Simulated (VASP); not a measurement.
# Si (Fd-3m) in VASP: further runs

Si is run at these levels: r2SCAN; tasks: relaxation of cell and atoms, single point.

All numbers are computed with VASP 6.6.1; they aren't measurements. Logs are shortened: lines on timing, memory, paths and dates and some standing lists are left out, and cuts for length are marked.

### Step 1. The cell of the first run

Symmetry: Fd-3m, No. 227, cubic system. The conventional cell has a = 5.431 Å, b = 5.431 Å, c = 5.431 Å, α = 90.00°, β = 90.00°, γ = 90.00°. Within 3.1 Å of Si (site symmetry -43m) lie 4 Si at 2.35 Å.

### Step 2. Relaxation of cell and atoms, r2SCAN

POSCAR

```
Si
1.0
    0.0000000000      2.7155000000      2.7155000000
    2.7155000000      0.0000000000      2.7155000000
    2.7155000000      2.7155000000      0.0000000000
Si
2
Direct
    0.0000000000      0.0000000000      0.0000000000
    0.2500000000      0.2500000000      0.2500000000
```

INCAR.step1

```
ALGO = Normal
EDIFF = 1E-5
EDIFFG = -0.005
ENCUT = 550
GGA = PE
GGA_COMPAT = F
IBRION = 2
ISIF = 3
ISMEAR = 0
LASPH = T
LCHARG = F
LREAL = F
LWAVE = T
NELM = 120
NELMIN = 4
NSW = 100
PREC = Accurate
SIGMA = 0.02
```

INCAR.step2

```
ALGO = Normal
EDIFF = 1E-7
EDIFFG = -0.002
ENCUT = 550
GGA_COMPAT = F
IBRION = 2
ISIF = 3
ISMEAR = 0
ISTART = 1
LASPH = T
LCHARG = F
LMIXTAU = T
LREAL = F
LWAVE = F
METAGGA = R2SCAN
NELM = 120
NELMIN = 4
NSW = 100
PREC = Accurate
SIGMA = 0.02
```

KPOINTS

```
k-points
0
Gamma
  10 10 10
```

Potentials or basis: VASP PAW PBE potentials, release 64 (Si).

Command:

```bash
cat potpaw_PBE.64/Si/POTCAR > POTCAR
cp INCAR.step1 INCAR
mpirun -np 1 vasp_std > vasp.out
cp INCAR.step2 INCAR
mpirun -np 1 vasp_std > vasp.out
```

OUTCAR:

```text
EDIFF = 1E-7
   EDIFFG = -0.002
   ENCUT = 550
   IBRION = 2
   ISIF = 3
   ISMEAR = 0
   ISTART = 1
   LASPH = T
   LREAL = F
   METAGGA = R2SCAN
   NELM = 120
   NELMIN = 4
   NSW = 100
   PREC = Accurate

 ion  position               nearest neighbor table
   1  0.000  0.000  0.000-   2 2.35   2 2.35   2 2.35   2 2.35
   2  0.250  0.250  0.250-   1 2.35   1 2.35   1 2.35   1 2.35

  LATTYP: Found a face centered cubic cell.
 ALAT       =     5.4310000000

  Lattice vectors:

 A1 = (   0.0000000000,   2.7155000000,   2.7155000000)
 A2 = (   2.7155000000,   0.0000000000,   2.7155000000)
 A3 = (   2.7155000000,   2.7155000000,   0.0000000000)

Analysis of symmetry for initial positions (statically):
=====================================================================
 Subroutine PRICEL returns:
 Original cell was already a primitive cell.

 Routine SETGRP: Setting up the symmetry group for a
 face centered cubic supercell.

 Subroutine GETGRP returns: Found 48 space group operations
 (whereof 24 operations were pure point group operations)
 out of a pool of 48 trial point group operations.

The static configuration has the point symmetry T_d .
 The point group associated with its full space group is O_h .

Analysis of symmetry for dynamics (positions and initial velocities):
=====================================================================
 Subroutine PRICEL returns:
 Original cell was already a primitive cell.

 Routine SETGRP: Setting up the symmetry group for a
 face centered cubic supercell.

 Subroutine GETGRP returns: Found 48 space group operations
 (whereof 24 operations were pure point group operations)
 out of a pool of 48 trial point group operations.

The dynamic configuration has the point symmetry T_d .
 The point group associated with its full space group is O_h .

 Subroutine INISYM returns: Found 48 space group operations
 (whereof 24 operations are pure point group operations),
 and found     1 'primitive' translations

----------------------------------------------------------------------------------------

                                     Primitive cell

  volume of cell :      40.0479

  direct lattice vectors                    reciprocal lattice vectors
     0.000000000  2.715500000  2.715500000    -0.184128153  0.184128153  0.184128153
     2.715500000  0.000000000  2.715500000     0.184128153 -0.184128153  0.184128153
     2.715500000  2.715500000  0.000000000     0.184128153  0.184128153 -0.184128153

  length of vectors
     3.840296929  3.840296929  3.840296929     0.318919316  0.318919316  0.318919316

  position of ions in fractional coordinates (direct lattice)
     0.000000000  0.000000000  0.000000000
     0.250000000  0.250000000  0.250000000

  ion indices of the primitive-cell ions
   primitive index   ion index
                 1           1
                 2           2

----------------------------------------------------------------------------------------

 KPOINTS: k-points

Automatic generation of k-mesh.
 Grid dimensions read from file:
 generate k-points for:   10   10   10

 Generating k-lattice:

  Cartesian coordinates                     Fractional coordinates (reciprocal lattice)
    -0.018412815  0.018412815  0.018412815     0.100000000  0.000000000  0.000000000
     0.018412815 -0.018412815  0.018412815     0.000000000  0.100000000  0.000000000
     0.018412815  0.018412815 -0.018412815     0.000000000  0.000000000  0.100000000

  Length of vectors
     0.031891932  0.031891932  0.031891932

  Shift w.r.t. Gamma in fractional coordinates (k-lattice)
     0.000000000  0.000000000  0.000000000

 Subroutine IBZKPT returns following result:
 ===========================================

 Found     47 irreducible k-points:

 Following reciprocal coordinates:
            Coordinates               Weight
  0.000000  0.000000  0.000000      1.000000
  0.100000  0.000000  0.000000      8.000000
  0.200000  0.000000  0.000000      8.000000
  0.300000  0.000000  0.000000      8.000000
  0.400000  0.000000  0.000000      8.000000
  0.500000  0.000000  0.000000      4.000000
[... 16 lines left out ...]
  0.300000  0.300000  0.000000      6.000000
  0.400000  0.300000  0.000000     24.000000
 [... further k-points ...]
   k-points           NKPTS =     47   k-points in BZ     NKDIM =     47   number of bands    NBANDS=      8
   number of dos      NEDOS =    301   number of ions     NIONS =      2
   total plane-waves  NPLWV =  27000
   dimension x,y,z NGX =    30 NGY =   30 NGZ =   30
   dimension x,y,z NGXF=    60 NGYF=   60 NGZF=   60
   ions per type =               2
   NGX,Y,Z   is equivalent  to a cutoff of  12.99, 12.99, 12.99 a.u.
   NGXF,Y,Z  is equivalent  to a cutoff of  25.97, 25.97, 25.97 a.u.
 SYSTEM =  unknown system
   PREC   = accura    normal or accurate (medium, high low for compatibility)
   ISTART =      1    job   : 0-new  1-cont  2-samecut
   ICHARG =      0    charge: 1-file 2-atom 10-const
   ISPIN  =      1    spin polarized calculation?
   LNONCOLLINEAR =      F non collinear calculations
   LSORBIT =      F    spin-orbit coupling
   LASPH  =      T    aspherical Exc in radial PAW
   ENCUT  =  550.0 eV  40.42 Ry    6.36 a.u.   7.34  7.34  7.34*2*pi/ulx,y,z
   NELM   =    120;   NELMIN=  4; NELMDL=  0     # of ELM steps
   EDIFF  = 0.1E-06   stopping-criterion for ELM
   LREAL  =      F    real-space projection
   EDIFFG = -.2E-02   stopping-criterion for IOM
   NSW    =    100    number of steps for IOM
   IBRION =      2    ionic relax: 0-MD 1-quasi-New 2-CG
   NFREE  =      1    steps in history (QN), initial steepest desc. (CG)
   ISIF   =      3    stress and relaxation
   ISYM   =      2    0-nonsym 1-usesym 2-fastsym
   POTIM  = 0.5000    time-step for ionic-motion
   TEBEG  =    0.0;   TEEND  =   0.0 temperature during run
   PSTRESS=    0.0 pullay stress
   NELECT =       8.0000    total number of electrons
   NUPDOWN=      -1.0000    fix difference up-down
   EMIN   =  10.00;   EMAX   =-10.00  energy-range for DOS
   EFERMI =   0.00;   METHOD = LEGACY
   ISMEAR =     0;   SIGMA  =   0.02  broadening in eV -4-tet -1-fermi 0-gaus
   EFERMI_NEDOS =   21; number of points for ismear=-14 and -15
   IALGO  =     38    algorithm
   IMIX   =      4    mixing-type and parameters
     AMIX     =   0.40;   BMIX     =  1.00
     AMIX_MAG =   1.60;   BMIX_MAG =  1.00
  volume/ion in A,a.u.               =      20.02       135.13
  Fermi-wavevector in a.u.,A,eV,Ry     =   0.956999  1.808467 12.460868  0.915848
  Thomas-Fermi vector in A             =   2.085978
   LORBIT       =      0    0 simple, 1 ext, 2 COOP (PROOUT), +10 PAW based schemes
   METAGGA = R2SCAN    functional components
   LHFCALC =     F    Hartree Fock is set to
   AEXX    =    0.0000 exact exchange contribution
   IVDW    =     0    specifies the selected vdW correction
   LEPSILON=     F    determine dielectric tensor
   LRPA    =     F    only Hartree local field effects (RPA)
 conjugate gradient relaxation of ions
 non-spin polarized calculation
 Gauss-broadening in eV      SIGMA  =   0.02
  energy-cutoff  :      550.00
  volume of cell :       40.05
 maximum number of plane-waves:      1211
 NGX is ok and might be reduce to    30

--------------------------------------- Ionic step        1  -------------------------------------------

 number of electron       8.0000000 magnetization

 Free energy of the ion-electron system (eV)
  ---------------------------------------------------
  ext. energy  EPLUGINS =         0.00000000
  ---------------------------------------------------
  free energy    TOTEN  =       -17.54943774 eV

  energy without entropy =      -17.54943774  energy(sigma->0) =      -17.54943774

------------------------ aborting loop because EDIFF is reached ----------------------------------------

  FORCE on cell =-STRESS in cart. coord.  units (eV):
  Direction    XX          YY          ZZ          XY          YZ          ZX
  --------------------------------------------------------------------------------------
  -------------------------------------------------------------------------------------
  Total        0.1196409      0.1196409      0.1196409      0.0000000      0.0000000     -0.0000000
  in kB        4.7864191      4.7864191      4.7864191      0.0000000      0.0000000     -0.0000000
  external PRESSURE =       4.7864191 kB  Pullay stress =       0.0000000 kB
[... 57 lines left out ...]
  energy  without entropy=      -17.5495448767  energy(sigma->0) =      -17.54954488

--------------------------------------- Ionic step        3  -------------------------------------------

 number of electron       8.0000001 magnetization

 Free energy of the ion-electron system (eV)
  ---------------------------------------------------
  ext. energy  EPLUGINS =         0.00000000
  ---------------------------------------------------
  free energy    TOTEN  =       -17.54972336 eV

  energy without entropy =      -17.54972336  energy(sigma->0) =      -17.54972336

 E-fermi :   5.8041     XC(G=0):  -9.8353

 val. band max:        5.6873494567   @ k =   0.0000   0.0000   0.0000
 cond. band min:       6.4762000654   @ k =   0.4000   0.4000   0.0000
 fundamental gap:      0.7888506087
 Fermi energy:         5.8040986596

 k-point     1 :       0.0000    0.0000    0.0000
  band No.  band energies     occupation
      1      -6.8036      2.00000
      2       5.6873      2.00000
      3       5.6873      2.00000
      4       5.6873      2.00000
      5       8.4435      0.00000
      6       8.4435      0.00000
      7       8.4435      0.00000
      8       9.6151      0.00000
[... 243 lines left out ...]
 k-point    24 :       0.4000    0.3000    0.0000
  band No.  band energies     occupation
      1      -4.5361      2.00000
      2       0.0657      2.00000
      3       2.7079      2.00000
      4       3.1289      2.00000
      5       6.9527      0.00000
      6       8.2085      0.00000
      7      13.1352      0.00000
      8      13.2224      0.00000

 [... further k-points ...]
[... 5 lines left out ...]
  --------------------------------------------------------------------------------------
  -------------------------------------------------------------------------------------
  Total        0.0014655      0.0014655      0.0014655      0.0000000      0.0000000      0.0000000
  in kB        0.0583503      0.0583503      0.0583503      0.0000000      0.0000000      0.0000000
  external PRESSURE =       0.0583503 kB  Pullay stress =       0.0000000 kB
[... 17 lines left out ...]
  FREE ENERGIE OF THE ION-ELECTRON SYSTEM (eV)
  ---------------------------------------------------
  free  energy   TOTEN  =       -17.5497233594 eV

  energy  without entropy=      -17.5497233594  energy(sigma->0) =      -17.54972336

 reached required accuracy - stopping structural energy minimisation
```

It took 5.1 min on 1 thread of Intel Xeon (Emerald Rapids), shared host; peak memory 0.17 GiB.

What came out:

```yaml
Free_energy: -17.5497 eV
Relaxed_volume: 20.12 Å³/atom
Relaxed_cell: a = 3.846 Å, b = 3.846 Å, c = 3.846 Å, α = 60.00°, β = 60.00°, γ = 60.00°
Space_group_after_relaxing_to_0.1_Å: Fd-3m (No. 227)
Energy_gained_by_relaxing: 0.1 meV/atom
Ionic_steps: 3
Pressure_after_relaxing: 0.0 GPa
Band_gap_on_the_k_mesh: 0.79 eV (least direct gap 2.76 eV)
```

Step by step:
```
step  energy change (eV)  largest force (eV/Å)  pressure (GPa)  volume (Å³)
   1              0.0000                0.0000            0.48        40.05
   2             -0.0001                0.0000           -0.37        40.40
   3             -0.0003                0.0000            0.01        40.24
```

Final structure:
```xyz
2
Lattice="0.0000 2.7199 2.7199 2.7199 0.0000 2.7199 2.7199 2.7199 0.0000" Properties=species:S:1:pos:R:3 pbc="T T T"
Si    0.0000    0.0000    0.0000
Si    1.3599    1.3599    1.3599
```

Caveat: the PAW data sets were made with another functional, which shifts forces and pressure a little. A k mesh can miss the band edges.

### Step 3. Single point, r2SCAN

This run uses another cell than the first one, of 20.17 Å³/atom.

POSCAR

```
Si
1.0
    0.0000000000      2.7221054792      2.7221054792
    2.7221054792      0.0000000000      2.7221054792
    2.7221054792      2.7221054792      0.0000000000
Si
2
Direct
    0.0000000000      0.0000000000      0.0000000000
    0.2500000000      0.2500000000      0.2500000000
```

INCAR.step1

```
ALGO = Normal
EDIFF = 1E-5
ENCUT = 550
GGA = PE
GGA_COMPAT = F
ISMEAR = 0
LASPH = T
LCHARG = F
LREAL = F
LWAVE = T
NBANDS = 11
NELM = 120
PREC = Accurate
SIGMA = 0.02
```

INCAR.step2

```
ALGO = Normal
EDIFF = 1E-6
ENCUT = 550
GGA_COMPAT = F
ISIF = 2
ISMEAR = 0
ISTART = 1
LASPH = T
LCHARG = T
LELF = T
LMIXTAU = T
LREAL = F
LVHAR = T
LWAVE = F
METAGGA = R2SCAN
NBANDS = 11
NELM = 120
PREC = Accurate
SIGMA = 0.02
```

KPOINTS

```
k-points
0
Gamma
  8 8 8
```

Potentials or basis: VASP PAW PBE potentials, release 64 (Si).

Command:

```bash
cat potpaw_PBE.64/Si/POTCAR > POTCAR
cp INCAR.step1 INCAR
mpirun -np 1 vasp_std > vasp.out
cp INCAR.step2 INCAR
mpirun -np 1 vasp_std > vasp.out
```

It took 82 s on 1 thread of Intel Xeon 8481C, shared host; peak memory 0.16 GiB.

The run converged. Its results:

| Item | Value |
| --- | --- |
| Free energy | -17.5470 eV |
| Pressure | -0.2 GPa |
| Band gap on the k mesh | 0.83 eV (least direct gap 2.75 eV) |

Levels at points of the mesh, in eV from the valence-band top:
```tsv
k point	band 1	band 2	band 3	band 4	band 5	band 6	band 7	band 8	band 9
(0.00, 0.00, 0.00)	-12.47	0.00	0.00	0.00	2.75	2.75	2.75	3.90	8.12
(0.50, 0.00, 0.00)	-10.04	-7.23	-1.27	-1.27	1.86	3.59	3.59	8.33	11.14
(0.50, 0.50, 0.00)	-8.13	-8.13	-2.99	-2.99	0.93	0.93	10.81	10.81	11.59
```

Caveat: the PAW data sets were made with another functional, which shifts forces and pressure a little.

(Part 1 of 2 ends here.)
